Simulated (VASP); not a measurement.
Input of a VASP 6.6.1 run:

The input INCAR:

```
SYSTEM = BaY
PREC     = Accurate       ! precision mode
ENCUT    = 520            ! plane-wave cutoff, eV
EDIFF    = 1E-7           ! SCF threshold, eV
ISMEAR   = 0              ! smearing method
SIGMA    = 0.1            ! smearing width, eV
LREAL    = .FALSE.        ! projectors in reciprocal space
LASPH    = .TRUE.         ! aspherical terms in the spheres
NELM     = 80             ! most SCF steps
ALGO     = Fast           ! electronic algorithm
ISIF     = 2              ! what is computed and relaxed
LWAVE    = .FALSE.        ! write WAVECAR
LCHARG   = .FALSE.        ! write CHGCAR
GGA      = PE             ! functional
NBANDS   = 29             ! bands
```

The input KPOINTS:

```
Automatic mesh
0
G
  6 6 4
  0 0 0
```

POSCAR

```
BaY
1.0
    1.9024025068     -7.4714926369      0.0000000000
    1.9024025068      7.4714926369      0.0000000000
    0.0000000000      0.0000000000      6.1082227708
Ba Y
2 2
Direct
    0.8278866396      0.1721133604      0.7500000000
    0.1721133604      0.8278866396      0.2500000000
    0.5561700907      0.4438299093      0.7500000000
    0.4438299093      0.5561700907      0.2500000000
```

Potentials or basis: VASP PAW PBE potentials, release 64 (Ba_sv, Y_sv).

Launch:

```console
$ cat potpaw_PBE.64/Ba_sv/POTCAR potpaw_PBE.64/Y_sv/POTCAR > POTCAR
$ mpirun -np 1 vasp_std > vasp.out
```

(1) Estimate the band gap on the k mesh.

(2) What does it give for the pressure?

## Answers

(1) zero (bands 21 and 22 overlap by 0.77 eV).

(2) 0.2 GPa.

Caveat: spin-orbit coupling is left out, which moves the levels of the heavy elements.

The PBE single point behind this (4 atoms in its input) took 12 min of wall time on one MPI rank of Intel Xeon 6975P-C (Granite Rapids). The host was shared, so the time is rough.
